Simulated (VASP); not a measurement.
Sb: single point with PBE

Sb:

```
CELL_PARAMETERS angstrom
2.19625 -2.20055 0.00000
2.19625 2.20055 0.00000
0.00000 0.00000 3.11046
ATOMIC_POSITIONS crystal
Sb 0.50000 0.50000 0.50000
```

This isn't the form of Sb at room conditions, which is rhombohedral.

```json
{"Program": "VASP 6.6.1", "Task": "single point", "Functional": "PBE", "Potentials or basis": "VASP PAW PBE potentials, release 64 (Sb)", "Cutoff": "520 eV", "k mesh": "18 × 18 × 18", "Occupations": "gaussian, width 0.1 eV", "Spin": "non-collinear spin, zero start, spin-orbit coupling", "Starting moments": "[[0.0, 0.0, 0.0]] μB", "Dipole correction": "no", "Further INCAR settings": "ALGO = Normal; EDIFF = 1e-06; NBANDS = 16"}
```

| Property | Result |
| --- | --- |
| Pressure | 0.1 GPa |
| Net moment | 0.00 μB per cell |
| Valence electrons inside the program's atomic spheres | Sb 2.37 |

Moments on the atoms (μB; x, y, z):
```
Sb  0.00 0.00 0.00
```

Run time: 3.4 min on 4 MPI ranks on Oxide Virtual Turin-like Processor, with other jobs on the host, peak memory 0.63 GiB a rank.
